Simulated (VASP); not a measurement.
A run of VASP 6.6.1:

POSCAR

```
Ti2GeC
1.0
    3.0872933698      0.0000000000      0.0000000000
   -1.5436466849      2.6736744872      0.0000000000
    0.0000000000      0.0000000000     12.9156108500
Ti Ge C
4 2 2
Direct
    0.6666666700      0.3333333300      0.5893409200
    0.3333333300      0.6666666700      0.4106590800
    0.3333333300      0.6666666700      0.0893409200
    0.6666666700      0.3333333300      0.9106590800
    0.6666666700      0.3333333300      0.2500000000
    0.3333333300      0.6666666700      0.7500000000
    0.0000000000      0.0000000000      0.5000000000
    0.0000000000      0.0000000000      0.0000000000
```

File INCAR.step1:

```
PREC     = Accurate       # precision mode
ENCUT    = 600            # plane-wave cutoff, eV
ISMEAR   = 0              # smearing method
SIGMA    = 0.1            # smearing width, eV
LREAL    = F              # projectors in reciprocal space
LASPH    = T              # aspherical terms in the spheres
NELM     = 100            # most SCF steps
GGA      = PE             # functional
ALGO     = Normal         # electronic algorithm
EDIFF    = 1E-4           # SCF threshold, eV
LWAVE    = T              # write WAVECAR
LCHARG   = F              # write CHGCAR
KPAR     = 4
```

File INCAR.step2:

```
PREC     = Accurate       # precision mode
ENCUT    = 600            # plane-wave cutoff, eV
EDIFF    = 1E-6           # SCF threshold, eV
ISMEAR   = 0              # smearing method
SIGMA    = 0.1            # smearing width, eV
LREAL    = F              # projectors in reciprocal space
LASPH    = T              # aspherical terms in the spheres
NELM     = 100            # most SCF steps
ALGO     = Normal         # electronic algorithm
ISIF     = 3              # what is computed and relaxed
LWAVE    = F              # write WAVECAR
LCHARG   = F              # write CHGCAR
METAGGA  = R2SCAN         # meta-GGA
LMIXTAU  = T            
IBRION   = 2              # ionic algorithm
NSW      = 100            # ionic steps
EDIFFG   = -0.005         # ionic threshold
ISTART   = 1            
KPAR     = 4
```

Contents of KPOINTS:

```
regular mesh
0
Gamma
  15 15 4
```

Potentials or basis: VASP PAW PBE potentials, release 64 (Ti_sv, Ge_d, C).

Run with:

```console
$ cat potpaw_PBE.64/Ti_sv/POTCAR potpaw_PBE.64/Ge_d/POTCAR potpaw_PBE.64/C/POTCAR > POTCAR
$ cp INCAR.step1 INCAR
$ mpirun -np 4 vasp_std > vasp.out
$ cp INCAR.step2 INCAR
$ mpirun -np 4 vasp_std > vasp.out
```

Hardware: 4 MPI ranks on Intel(R) Xeon(R) Platinum 8259CL CPU @ 2.50GHz (Skylake/Cascade Lake), on a shared host.

Q: How long does it take, and how much memory?

A: Wall time 24 min on 4 MPI ranks on Intel(R) Xeon(R) Platinum 8259CL CPU @ 2.50GHz (Skylake/Cascade Lake) (shared host), peak memory 0.62 GiB a rank. Counts: k points 81, ion steps 4.
